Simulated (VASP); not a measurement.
A run of VASP 6.6.1 is set up as follows.

Contents of INCAR:

```
SYSTEM = Ge
PREC = Accurate
ENCUT = 520
EDIFF = 1E-8
ISMEAR = -1
SIGMA = 0.05
LREAL = .FALSE.
LASPH = .TRUE.
NELM = 60
ALGO = Normal
ISIF = 2
LWAVE = .FALSE.
LCHARG = .FALSE.
GGA = PE
LEFG = .TRUE.
NBANDS = 21
```

Contents of KPOINTS:

```
regular mesh
0
G
  11 11 11
  0 0 0
```

The input POSCAR:

```
Ge
1.0
    0.0000000000      2.8223955574      2.8223955574
    2.8223955574      0.0000000000      2.8223955574
    2.8223955574      2.8223955574      0.0000000000
Ge
2
Direct
    0.0000000000      0.0000000000      0.0000000000
    0.2500000000      0.2500000000      0.2500000000
```

Potentials or basis: VASP PAW PBE potentials, release 64 (Ge_d).

Run with:

```bash
$ cat potpaw_PBE.64/Ge_d/POTCAR > POTCAR
$ mpirun -np 1 vasp_std > vasp.out
```

(1) Predict the band gap on the k mesh.

(2) Estimate the pressure.

Results:

(1) 0.10 eV, direct.

(2) 4.1 GPa.

Caveat: without QUAD_EFG the Cq values of the log hold for a quadrupole moment of 1 mb, not for the nuclei.

Time and hardware: the VASP run behind this (2 atoms in its input) took 27 s (wall time) on one MPI rank of Intel Xeon 6975P-C (Granite Rapids). The host was shared, so the time is rough.
